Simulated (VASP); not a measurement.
# Pd (Fm-3m) in VASP: single point with PBE

Aim: the single point of Pd with PBE.

Program: VASP 6.6.1. These are calculated values, not measurements. Logs are shortened: lines on timing, memory, paths and dates and some standing lists are left out, and cuts for length are marked.

### 1 The cell of the first run

Symmetry: Fm-3m, No. 225, cubic system. The conventional cell has a = 3.945 Å, b = 3.945 Å, c = 3.945 Å, α = 90.00°, β = 90.00°, γ = 90.00°. Pd (site symmetry m-3m) has 12 Pd at 2.79 Å within 3.7 Å.

### 2 Single point, PBE

File INCAR:

```
PREC = Accurate
ENCUT = 500
EDIFF = 1E-6
ISMEAR = -1
SIGMA = 0.08
LREAL = F
LASPH = T
NELM = 120
ALGO = Normal
ISIF = 2
LWAVE = F
LCHARG = F
GGA = PE
NBANDS = 11
GGA_COMPAT = F
```

File KPOINTS:

```
regular mesh
0
Gamma
  19 19 19
```

File POSCAR:

```
Pd
1.0
    0.0000000000      1.9726083347      1.9726083347
    1.9726083347      0.0000000000      1.9726083347
    1.9726083347      1.9726083347      0.0000000000
Pd
1
Direct
    0.0000000000      0.0000000000      0.0000000000
```

Potentials or basis: VASP PAW PBE potentials, release 64 (Pd).

The run is started by

```
$ cat potpaw_PBE.64/Pd/POTCAR > POTCAR
$ mpirun -np 1 vasp_std > vasp.out
```

OUTCAR:

```text
PREC = Accurate
   ENCUT = 500
   EDIFF = 1E-6
   ISMEAR = -1
   LREAL = F
   LASPH = T
   NELM = 120
   ISIF = 2
   GGA = PE

 ion  position               nearest neighbor table
   1  0.000  0.000  0.000-

  LATTYP: Found a face centered cubic cell.
 ALAT       =     3.9452166694

  Lattice vectors:

 A1 = (   0.0000000000,   1.9726083347,   1.9726083347)
 A2 = (   1.9726083347,   0.0000000000,   1.9726083347)
 A3 = (   1.9726083347,   1.9726083347,   0.0000000000)

Analysis of symmetry for initial positions (statically):
=====================================================================
 Subroutine PRICEL returns:
 Original cell was already a primitive cell.

 Routine SETGRP: Setting up the symmetry group for a
 face centered cubic supercell.

 Subroutine GETGRP returns: Found 48 space group operations
 (whereof 48 operations were pure point group operations)
 out of a pool of 48 trial point group operations.

The static configuration has the point symmetry O_h .

Analysis of symmetry for dynamics (positions and initial velocities):
=====================================================================
 Subroutine PRICEL returns:
 Original cell was already a primitive cell.

 Routine SETGRP: Setting up the symmetry group for a
 face centered cubic supercell.

 Subroutine GETGRP returns: Found 48 space group operations
 (whereof 48 operations were pure point group operations)
 out of a pool of 48 trial point group operations.

The dynamic configuration has the point symmetry O_h .

 Subroutine INISYM returns: Found 48 space group operations
 (whereof 48 operations are pure point group operations),
 and found     1 'primitive' translations

----------------------------------------------------------------------------------------

                                     Primitive cell

  volume of cell :      15.3516

  direct lattice vectors                    reciprocal lattice vectors
     0.000000000  1.972608335  1.972608335    -0.253471503  0.253471503  0.253471503
     1.972608335  0.000000000  1.972608335     0.253471503 -0.253471503  0.253471503
     1.972608335  1.972608335  0.000000000     0.253471503  0.253471503 -0.253471503

  length of vectors
     2.789689460  2.789689460  2.789689460     0.439025522  0.439025522  0.439025522

  position of ions in fractional coordinates (direct lattice)
     0.000000000  0.000000000  0.000000000

  ion indices of the primitive-cell ions
   primitive index   ion index
                 1           1

----------------------------------------------------------------------------------------

 KPOINTS: regular mesh

Automatic generation of k-mesh.
 Grid dimensions read from file:
 generate k-points for:   19   19   19

 Generating k-lattice:

  Cartesian coordinates                     Fractional coordinates (reciprocal lattice)
    -0.013340605  0.013340605  0.013340605     0.052631579  0.000000000  0.000000000
     0.013340605 -0.013340605  0.013340605     0.000000000  0.052631579  0.000000000
     0.013340605  0.013340605 -0.013340605     0.000000000  0.000000000  0.052631579

  Length of vectors
     0.023106606  0.023106606  0.023106606

  Shift w.r.t. Gamma in fractional coordinates (k-lattice)
     0.000000000  0.000000000  0.000000000

 Subroutine IBZKPT returns following result:
 ===========================================

 Found    220 irreducible k-points:

 Following reciprocal coordinates:
            Coordinates               Weight
  0.000000  0.000000  0.000000      1.000000
  0.052632  0.000000  0.000000      8.000000
  0.105263  0.000000  0.000000      8.000000
  0.157895  0.000000  0.000000      8.000000
  0.210526  0.000000  0.000000      8.000000
  0.263158  0.000000  0.000000      8.000000
[... 16 lines left out ...]
 -0.315789  0.052632  0.000000     24.000000
 -0.263158  0.052632  0.000000     24.000000
 [... further k-points ...]
   k-points           NKPTS =    220   k-points in BZ     NKDIM =    220   number of bands    NBANDS=     11
   number of dos      NEDOS =    301   number of ions     NIONS =      1
   total plane-waves  NPLWV =   8000
   dimension x,y,z NGX =    20 NGY =   20 NGZ =   20
   dimension x,y,z NGXF=    40 NGYF=   40 NGZF=   40
   ions per type =               1
   NGX,Y,Z   is equivalent  to a cutoff of  11.92, 11.92, 11.92 a.u.
   NGXF,Y,Z  is equivalent  to a cutoff of  23.84, 23.84, 23.84 a.u.
 SYSTEM =  unknown system
   PREC   = accura    normal or accurate (medium, high low for compatibility)
   ISTART =      0    job   : 0-new  1-cont  2-samecut
   ICHARG =      2    charge: 1-file 2-atom 10-const
   ISPIN  =      1    spin polarized calculation?
   LNONCOLLINEAR =      F non collinear calculations
   LSORBIT =      F    spin-orbit coupling
   LASPH  =      T    aspherical Exc in radial PAW
   ENCUT  =  500.0 eV  36.75 Ry    6.06 a.u.   5.09  5.09  5.09*2*pi/ulx,y,z
   NELM   =    120;   NELMIN=  2; NELMDL= -5     # of ELM steps
   EDIFF  = 0.1E-05   stopping-criterion for ELM
   LREAL  =      F    real-space projection
   EDIFFG = 0.1E-04   stopping-criterion for IOM
   NSW    =      0    number of steps for IOM
   IBRION =     -1    ionic relax: 0-MD 1-quasi-New 2-CG
   NFREE  =      0    steps in history (QN), initial steepest desc. (CG)
   ISIF   =      2    stress and relaxation
   ISYM   =      2    0-nonsym 1-usesym 2-fastsym
   POTIM  = 0.5000    time-step for ionic-motion
   TEBEG  =    0.0;   TEEND  =   0.0 temperature during run
   PSTRESS=    0.0 pullay stress
   NELECT =      10.0000    total number of electrons
   NUPDOWN=      -1.0000    fix difference up-down
   EMIN   =  10.00;   EMAX   =-10.00  energy-range for DOS
   EFERMI =   0.00;   METHOD = LEGACY
   ISMEAR =    -1;   SIGMA  =   0.08  broadening in eV -4-tet -1-fermi 0-gaus
   EFERMI_NEDOS =   21; number of points for ismear=-14 and -15
   IALGO  =     38    algorithm
   IMIX   =      4    mixing-type and parameters
     AMIX     =   0.40;   BMIX     =  1.00
     AMIX_MAG =   1.60;   BMIX_MAG =  1.00
  volume/ion in A,a.u.               =      15.35       103.60
  Fermi-wavevector in a.u.,A,eV,Ry     =   1.419136  2.681778 27.401406  2.013947
  Thomas-Fermi vector in A             =   2.540188
   LORBIT       =      0    0 simple, 1 ext, 2 COOP (PROOUT), +10 PAW based schemes
   GGA     = PE    functional components
   LHFCALC =     F    Hartree Fock is set to
   AEXX    =    0.0000 exact exchange contribution
   IVDW    =     0    specifies the selected vdW correction
   LEPSILON=     F    determine dielectric tensor
   LRPA    =     F    only Hartree local field effects (RPA)
 non-spin polarized calculation
  energy-cutoff  :      500.00
  volume of cell :       15.35
 maximum number of plane-waves:       399
   NGX = 11   NGY = 11   NGZ = 11

 number of electron      10.0000000 magnetization

 number of electron       9.9999995 magnetization

 Free energy of the ion-electron system (eV)
  ---------------------------------------------------
  ext. energy  EPLUGINS =         0.00000000
  ---------------------------------------------------
  free energy    TOTEN  =        -5.24036019 eV

  energy without entropy =       -5.19435219  energy(sigma->0) =       -5.21735619

 E-fermi :   9.1494     XC(G=0): -12.9360

 val. band max:        9.1471207186   @ k =  -0.4737   0.2632   0.0000
 cond. band min:       9.1510455246   @ k =  -0.3684   0.4211   0.0526
 fundamental gap:      0.0039248059
 Fermi energy:         9.1494038331

 k-point     1 :       0.0000    0.0000    0.0000
  band No.  band energies     occupation
      1       2.2887      2.00000
      2       6.4659      2.00000
      3       6.4659      2.00000
      4       6.4659      2.00000
      5       7.9723      2.00000
      6       7.9723      2.00000
      7      26.2896      0.00000
      8      30.8371      0.00000
      9      30.8371      0.00000
     10      30.8371      0.00000
     11      35.4559      0.00000

 k-point     2 :       0.0526    0.0000    0.0000
  band No.  band energies     occupation
      1       2.3862      2.00000
      2       6.4323      2.00000
      3       6.4992      2.00000
      4       6.4992      2.00000
      5       7.9565      2.00000
      6       7.9565      2.00000
      7      26.3861      0.00000
      8      30.1448      0.00000
      9      30.9420      0.00000
     10      30.9420      0.00000
     11      35.5720      0.00000

 k-point     3 :       0.1053    0.0000    0.0000
  band No.  band energies     occupation
      1       2.6697      2.00000
      2       6.3464      2.00000
      3       6.5876      2.00000
      4       6.5876      2.00000
      5       7.9219      2.00000
      6       7.9219      2.00000
      7      26.5937      0.00000
      8      28.7210      0.00000
      9      31.2392      0.00000
     10      31.2392      0.00000
     11      36.0564      0.00000

 k-point     4 :       0.1579    0.0000    0.0000
  band No.  band energies     occupation
      1       3.1052      2.00000
      2       6.2574      2.00000
      3       6.6926      2.00000
      4       6.6926      2.00000
      5       7.9097      2.00000
      6       7.9097      2.00000
      7      26.3048      0.00000
      8      27.5784      0.00000
      9      31.6705      0.00000
     10      31.6705      0.00000
     11      35.0792      0.00000
[... 239 lines left out ...]
 k-point    22 :      -0.3684    0.0526    0.0000
  band No.  band energies     occupation
      1       4.2719      2.00000
      2       6.4888      2.00000
      3       6.5610      2.00000
      4       8.0631      2.00000
      5       8.6748      1.99471
      6       9.4995      0.02482
      7      18.4725      0.00000
      8      26.0923      0.00000
      9      29.5543      0.00000
     10      31.0839      0.00000
     11      35.2830      0.00000

 k-point    23 :      -0.3158    0.0526    0.0000
  band No.  band energies     occupation
      1       4.2929      2.00000
      2       6.5846      2.00000
      3       6.6538      2.00000
      4       7.3057      2.00000
      5       8.3662      1.99989
      6       8.9645      1.81967
      7      20.3034      0.00000
      8      26.5115      0.00000
      9      30.0507      0.00000
     10      32.2427      0.00000
     11      34.5453      0.00000

 k-point    24 :      -0.2632    0.0526    0.0000
  band No.  band energies     occupation
      1       4.1868      2.00000
      2       6.5398      2.00000
      3       6.7507      2.00000
      4       6.7552      2.00000
      5       8.0609      2.00000
      6       8.5739      1.99850
      7      22.2427      0.00000
      8      26.9646      0.00000
      9      30.6182      0.00000
     10      33.5184      0.00000
     11      33.7249      0.00000

 [... further k-points ...]

------------------------ aborting loop because EDIFF is reached ----------------------------------------

  FORCE on cell =-STRESS in cart. coord.  units (eV):
  Direction    XX          YY          ZZ          XY          YZ          ZX
  --------------------------------------------------------------------------------------
  -------------------------------------------------------------------------------------
  Total       -0.0219469     -0.0219469     -0.0219469      0.0000000     -0.0000000      0.0000000
  in kB       -2.2905093     -2.2905093     -2.2905093      0.0000000     -0.0000000      0.0000000
  external PRESSURE =      -2.2905093 kB  Pullay stress =       0.0000000 kB

 VOLUME and BASIS-vectors are now :
 -----------------------------------------------------------------------------
  energy-cutoff  :      500.00
  volume of cell :       15.35
      direct lattice vectors                 reciprocal lattice vectors
     0.000000000  1.972608335  1.972608335    -0.253471503  0.253471503  0.253471503
     1.972608335  0.000000000  1.972608335     0.253471503 -0.253471503  0.253471503
     1.972608335  1.972608335  0.000000000     0.253471503  0.253471503 -0.253471503

 POSITION                                       TOTAL-FORCE (eV/Angst)
 -----------------------------------------------------------------------------------
      0.00000      0.00000      0.00000         0.000000     -0.000000     -0.000000
 -----------------------------------------------------------------------------------
    total drift:                                0.000000      0.000000      0.000000

  FREE ENERGIE OF THE ION-ELECTRON SYSTEM (eV)
  ---------------------------------------------------
  free  energy   TOTEN  =        -5.2403601880 eV

  energy  without entropy=       -5.1943521889  energy(sigma->0) =       -5.21735619
```

Wall time 21 s (1 thread of Intel Xeon (Emerald Rapids), shared host); peak memory 0.15 GiB.

Results:

| Quantity | Value |
| --- | --- |
| Free energy | -5.2404 eV |
| Pressure | -0.2 GPa |
| Band gap on the k mesh | zero (bands 5 and 6 overlap by 1.47 eV) |
